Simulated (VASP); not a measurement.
The system is BaTiO3.

```xyz
5
Lattice="3.9725 0.0000 0.0000 0.0000 2.8904 2.9154 0.0000 -2.8904 2.9154" Properties=species:S:1:pos:R:3 pbc="T T T"
Ba    0.0000    0.0000    0.0483
Ti    1.9863    0.0000    3.0580
O     1.9863    1.3967    4.2655
O     1.9863   -1.3967    4.2655
O     0.0000    0.0000    2.8224
```

* Program: VASP 6.6.1
* Task: relaxation of cell and atoms
* Functional: PBEsol
* Potentials or basis: VASP PAW PBE potentials, release 64 (Ba_sv, Ti_sv, O)
* Cutoff: 600 eV
* k mesh: 6 × 6 × 6
* Occupations: fermi-dirac, width 0.02 eV
* Spin: no spin polarisation

At the start: pressure -4.4 GPa; volume 13.39 Å³/atom.

Question: Where does the relaxation end?

Answer: Over 18 steps the energy falls by 8.0 meV/atom and the volume is 12.83 Å³/atom (-4.2 %); space group Amm2 (No. 38, to 0.1 Å) before and after.

Step by step:
| step | energy change (eV) | largest force (eV/Å) | pressure (GPa) | volume (Å³) |
| --- | --- | --- | --- | --- |
| 1 | 0.0000 | 0.0430 | -4.37 | 66.95 |
| 2 | -0.0001 | 0.6815 | 4.70 | 63.47 |
| 3 | -0.0249 | 0.3307 | -0.06 | 65.18 |
| 4 | -0.0324 | 0.1061 | 0.01 | 64.74 |
| 5 | -0.0333 | 0.1023 | 0.12 | 64.50 |
| 6 | -0.0371 | 0.0837 | -0.08 | 64.42 |
| 7 | -0.0386 | 0.1026 | -0.27 | 64.32 |
| 8 | -0.0393 | 0.0539 | 0.42 | 64.04 |
| 9 | -0.0393 | 0.0592 | 0.37 | 64.08 |
| 10 | -0.0398 | 0.0197 | 0.13 | 64.12 |
| 11 | -0.0399 | 0.0195 | 0.01 | 64.15 |
| 12 | -0.0399 | 0.0197 | 0.01 | 64.14 |
| 13 | -0.0399 | 0.0194 | 0.01 | 64.14 |
| 14 | -0.0399 | 0.0118 | 0.00 | 64.15 |
| 15 | -0.0399 | 0.0089 | -0.03 | 64.16 |
| 16 | -0.0399 | 0.0056 | 0.01 | 64.14 |
| 17 | -0.0399 | 0.0064 | 0.01 | 64.14 |
| 18 | -0.0399 | 0.0016 | 0.03 | 64.14 |

Final structure:
```
Ba Ti O
1.0
     3.96002    0.00000    0.00000
     0.00000    2.84005    2.85148
     0.00000   -2.84005    2.85148
Ba Ti O
1 1 3
Direct
  0.00000 0.00333 0.00333
  0.50000 0.51731 0.51731
  0.50000 0.98047 0.49070
  0.50000 0.49070 0.98047
  0.00000 0.48809 0.48809
```

Caveat: the PAW data sets were made with another functional, which shifts forces and pressure a little.

Timing: the PBEsol cell relaxation behind this (5 atoms in its input) took 16 min of wall time on one MPI rank of Intel Xeon Platinum 8259CL (Skylake/Cascade Lake). Command: `mpirun -np 1 vasp_std > vasp.out`. The host was shared, so the time is rough.
